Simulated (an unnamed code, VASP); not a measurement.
# Two plane-wave programs on MgSe

```
Mg Se
1.0
     4.22010    0.00000    0.00000
    -2.11005    3.65471    0.00000
     0.00000    0.00000    6.78302
Mg Se
2 2
Direct
  0.66667 0.33333 0.49761
  0.33333 0.66667 0.99761
  0.66667 0.33333 0.87739
  0.33333 0.66667 0.37739
```

Alike in both runs: functional PBEsol; k mesh 6 × 6 × 4; no spin polarisation.

The unnamed code relaxed the structure, and its values are those at the end. VASP's run is a single point on that final structure, the one shown.

|  | VASP | unnamed code |
| --- | --- | --- |
| version | VASP 6.6.1 | unnamed code |
| potentials or method | VASP PAW PBE potentials, release 64 (Mg, Se) | PAW with the unnamed code's default frozen-core files, scalar-relativistic |
| plane-wave cutoff (eV) | 600 | 420 |
| occupations | gaussian, width 0.01 eV | fixed |
| valence electrons in the cell | 16 | 52 |

```tsv
	VASP	unnamed code	unnamed code less VASP
pressure (GPa)	0.0	0.0	0.00
```

VASP's potentials were made for PBE, not for PBEsol. VASP's potentials hold 16 valence electrons a cell and the unnamed code's 52, so a difference there can come from the potentials and not from the codes.

Time and hardware:

- unnamed code: 8.4 s of wall time on 2 threads of an Arm Neoverse V2, started by `dft run input.yaml --threads 2 --pin off --max-ram 5120MiB --backend cpu --events-out ev --progress --plain --runs-dir out`.

Each run was timed once on a shared host, so it is rough. The unnamed code's time covers its whole relaxation, of 4 steps. The unnamed code was a development build.
